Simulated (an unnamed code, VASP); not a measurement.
## One calculation of MgO, two programs

Contents of POSCAR:

```
MgO
1.0
    3.2882172281      0.0000000000      0.0000000000
   -1.6441086140      2.8476796527      0.0000000000
    0.0000000000      0.0000000000      5.1853972630
Mg O
2 2
Direct
    0.3333333333      0.6666666667     -0.0057557920
    0.6666666667      0.3333333333      0.4942442080
    0.3333333333      0.6666666667      0.3807557920
    0.6666666667      0.3333333333      0.8807557920
```

Contents of INCAR.step1:

```
PREC = Accurate
ENCUT = 520
EDIFF = 1E-5
ISMEAR = 0
SIGMA = 0.01
LREAL = False
LASPH = True
NELM = 80
ALGO = Normal
ISIF = 2
LWAVE = True
LCHARG = False
NBANDS = 16
GGA = PE
```

File INCAR.step2:

```
PREC = Accurate
ENCUT = 520
EDIFF = 1E-7
ISMEAR = 0
SIGMA = 0.01
LREAL = False
LASPH = True
NELM = 80
ALGO = Normal
ISIF = 2
LWAVE = False
LCHARG = False
GGA = PE
LHFCALC = True
HFSCREEN = 0.2079
PRECFOCK = Normal
NBANDS = 16
ISTART = 1
```

Contents of KPOINTS:

```
regular mesh
0
Gamma
  6 6 4
```

Input for the unnamed code:

```yaml
crystal:
  lattice:
    - [3.2882172281, 0.0, 0.0]
    - [-1.644108614, 2.8476796527, 0.0]
    - [0.0, 0.0, 5.185397263]
  atoms:
    - { symbol: Mg, position: [0.3333333333, 0.6666666667, -0.005755792] }
    - { symbol: Mg, position: [0.6666666667, 0.3333333333, 0.494244208] }
    - { symbol: O, position: [0.3333333333, 0.6666666667, 0.380755792] }
    - { symbol: O, position: [0.6666666667, 0.3333333333, 0.880755792] }
kpoints:
  mp_grid: { grid: [6, 6, 4] }
  band_path:
    path:
      - [0.0, 0.0, 0.0]
      - [0.5, 0.0, 0.0]
      - [0.3333333333, 0.3333333333, 0.0]
      - [0.0, 0.0, 0.5]
      - [0.5, 0.0, 0.5]
      - [0.3333333333, 0.3333333333, 0.5]
    npoints: 1
hamiltonian:
  xc: hse06
scf:
  occupations: { method: fixed }
  n_extra_bands: 5
output:
  forces: true
  stress: true
  eigenvalues: true
  write_density: true
  write_potential: true
  elf: true
  volumetric_format: npy
```

Change from the starting cell: uniaxial_z strain +3.0%.

Alike in both runs: task single point; functional HSE06; k mesh 6 × 6 × 4; no spin polarisation.

|  | VASP | unnamed code |
| --- | --- | --- |
| version | VASP 6.6.1 | unnamed code |
| potentials or method | VASP PAW PBE potentials, release 64 (Mg, O) | plane waves, PAW |
| plane-wave cutoff (eV) | 520 | 420 |
| occupations | gaussian, width 0.01 eV | fixed |
| valence electrons in the cell | 16 | 32 |

|  | VASP | unnamed code | unnamed code less VASP |
| --- | --- | --- | --- |
| gap on the k mesh at the Fermi level (eV) | 5.06 | 5.09 | +0.029 |
| pressure (GPa) | -3.2 | -3.1 | +0.12 |
| traceless stress, the component that is largest in VASP (GPa) | -0.96 | -0.97 | -0.007 |

VASP's potentials hold 16 valence electrons a cell and the unnamed code's 32, so a difference there can come from the potentials and not from the codes. The unnamed code's warnings: stress exchange threshold loose, stress scf threshold loose.

How long it took:

|  | unnamed code | VASP |
| --- | --- | --- |
| wall time | 46 s | not given |
| run on | 2 threads | 1 core |
| processor | AMD EPYC 7R13 (Zen 3) | Intel Xeon Platinum 8488C (Sapphire Rapids) |
| GPUs | 1 NVIDIA H100 GPU | none |
| launch command | not recorded | `mpirun -np 1 vasp_std > vasp.out` |

Each time is that of a single run on a host shared with other jobs, which can slow it. A run may also have computed things that aren't shown. The unnamed code was a development build.
